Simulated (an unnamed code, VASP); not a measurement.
Two plane-wave programs on Ca4AlO

The input INCAR:

```
  PREC = Accurate
  ENCUT = 600
  EDIFF = 1E-6
  ISMEAR = 0
  SIGMA = 0.1
  LREAL = False
  LASPH = True
  NELM = 80
  ALGO = Normal
  ISIF = 3
  LWAVE = False
  LCHARG = False
  GGA = PE
  IBRION = 2
  NSW = 100
  EDIFFG = -0.01
```

File KPOINTS:

```
regular mesh
0
Gamma
  8 8 4
```

Contents of POSCAR:

```
Ca4AlO
1.0
    4.4900694963      0.0000000000      0.0000000000
    0.0000000000      4.4900694963      0.0000000000
    0.0000000000      0.0000000000      8.9740699861
Ca Al O
4 1 1
Direct
    0.0000000000      0.0000000000      0.6781198325
    0.0000000000      0.0000000000      0.3218801675
    0.5000000000      0.0000000000      0.0000000000
    0.0000000000      0.5000000000      0.0000000000
    0.5000000000      0.5000000000      0.5000000000
    0.0000000000      0.0000000000      0.0000000000
```

Input for the unnamed code:

```yaml
crystal:
  lattice:
    - [4.4900694963, 0.0, 0.0]
    - [0.0, 4.4900694963, 0.0]
    - [0.0, 0.0, 8.9740699861]
  atoms:
    - { symbol: Ca, position: [0.0, 0.0, 0.6781198325] }
    - { symbol: Ca, position: [0.0, 0.0, 0.3218801675] }
    - { symbol: Ca, position: [0.5, 0.0, 0.0] }
    - { symbol: Ca, position: [0.0, 0.5, 0.0] }
    - { symbol: Al, position: [0.5, 0.5, 0.5] }
    - { symbol: O, position: [0.0, 0.0, 0.0] }
basis:
  ecutwfc: 420
kpoints:
  mp_grid: { grid: [8, 8, 4] }
hamiltonian:
  xc: pbe
scf:
  occupations: { method: gaussian, width: 0.1 }
output:
  forces: true
  stress: true
  eigenvalues: true
  write_density: true
  write_potential: true
  elf: true
  volumetric_format: npy
relax:
  adjacent_minimum: "off"
  f_tol: 0.01
  max_steps: 80
  cell: { stress_tol: 0.05 }
```

Change from the starting cell: species swapped into the AlTlF4 type (P4/mmm, No. 123).

Alike in both runs: task relaxation of cell and atoms; functional PBE; k mesh 8 × 8 × 4; occupations gaussian, width 0.1 eV; no spin polarisation.

|  | VASP | unnamed code |
| --- | --- | --- |
| version | VASP 6.6.1 | unnamed code |
| potentials or method | VASP PAW PBE potentials, release 64 (Ca_sv, Al, O) | scalar-relativistic, plane waves, PAW |
| plane-wave cutoff (eV) | 600 | 420 |
| valence electrons in the cell | 49 | 49 |

The unnamed code gave:

* gap on the k mesh at the Fermi level, each at its own relaxed structure (eV): none
* relaxed volume (Å³/atom): 30.63
* relaxed length of the cell vector where the two differ most in proportion (Å): 4.457

**Question.** Which values does VASP return?

**Answer.** gap on the k mesh at the Fermi level, each at its own relaxed structure (eV): none; relaxed volume (Å³/atom): 30.76; relaxed length of the cell vector where the two differ most in proportion (Å): 4.464.

A gap of «none» marks a metal or a gap that the smearing closes.

How long it took:

|  | unnamed code | VASP |
| --- | --- | --- |
| wall time | 207 s | not given |
| run on | 1 thread | 1 core |
| processor | Intel Xeon at 2.5 GHz (Skylake/Cascade Lake) | Intel Xeon Platinum 8259CL (Skylake/Cascade Lake) |
| launch command | `dft run input.yaml --threads 1 --pin off --max-ram 2560MiB --backend cpu --events-out ev --progress --plain --runs-dir out` | `mpirun -np 1 vasp_std > vasp.out` |

Each time is that of a single run on a host shared with other jobs, which can slow it. The unnamed code's time covers its whole relaxation, of 6 steps. The unnamed code was a development build.
